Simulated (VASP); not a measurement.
Input of a VASP 6.6.1 run:

File INCAR:

```
SYSTEM = Rb4BaSe3
PREC = Accurate ; ENCUT = 500
EDIFF = 1E-6 ; ISMEAR = 0
SIGMA = 0.15 ; LREAL = .False.
LASPH = .True. ; NELM = 120
ALGO = Normal ; ISIF = 2
LWAVE = .False. ; LCHARG = .False.
GGA = PE ; NBANDS = 42
GGA_COMPAT = .False.
```

Contents of KPOINTS:

```
regular mesh
0
Gamma
  2 2 2
  0 0 0
```

The input POSCAR:

```
Rb4BaSe3
1.0
    6.9279591608      0.0000000000      0.0000000000
    0.0000000000      6.9279591608      0.0000000000
    0.0000000000      0.0000000000      6.9279591608
Rb Ba Se
4 1 3
Direct
    0.8060040956      0.8060040956      0.8060040956
    0.1939959044      0.1939959044      0.8060040956
    0.1939959044      0.8060040956      0.1939959044
    0.8060040956      0.1939959044      0.1939959044
    0.5000000000      0.5000000000      0.5000000000
    0.0000000000      0.5000000000      0.5000000000
    0.5000000000      0.0000000000      0.5000000000
    0.5000000000      0.5000000000      0.0000000000
```

Potentials or basis: VASP PAW PBE potentials, release 64 (Rb_sv, Ba_sv, Se).

Command:

```bash
$ cat potpaw_PBE.64/Rb_sv/POTCAR potpaw_PBE.64/Ba_sv/POTCAR potpaw_PBE.64/Se/POTCAR > POTCAR
$ mpirun -np 1 vasp_std > vasp.out
```

Predict the band gap on the k mesh.

1.34 eV (least direct gap 1.43 eV).

Estimate the pressure.

0.7 GPa.

Forces in eV/Å, atoms in the order of the input:
```
Rb  -0.005 -0.005 -0.005
Rb   0.005  0.005 -0.005
Rb   0.005 -0.005  0.005
Rb  -0.005  0.005  0.005
Ba   0.000  0.000  0.000
Se   0.000  0.000  0.000
Se   0.000  0.000  0.000
Se   0.000  0.000  0.000
```

Caveat: the k points lie up to 0.45 Å⁻¹ apart; spin-orbit coupling is left out, which moves the levels of the heavy elements. A k mesh can miss the band edges.

Cost: the PBE single point behind this (8 atoms in its input) took 62 s of wall time on one MPI rank of Intel Xeon 8481C. The host was shared with other jobs.
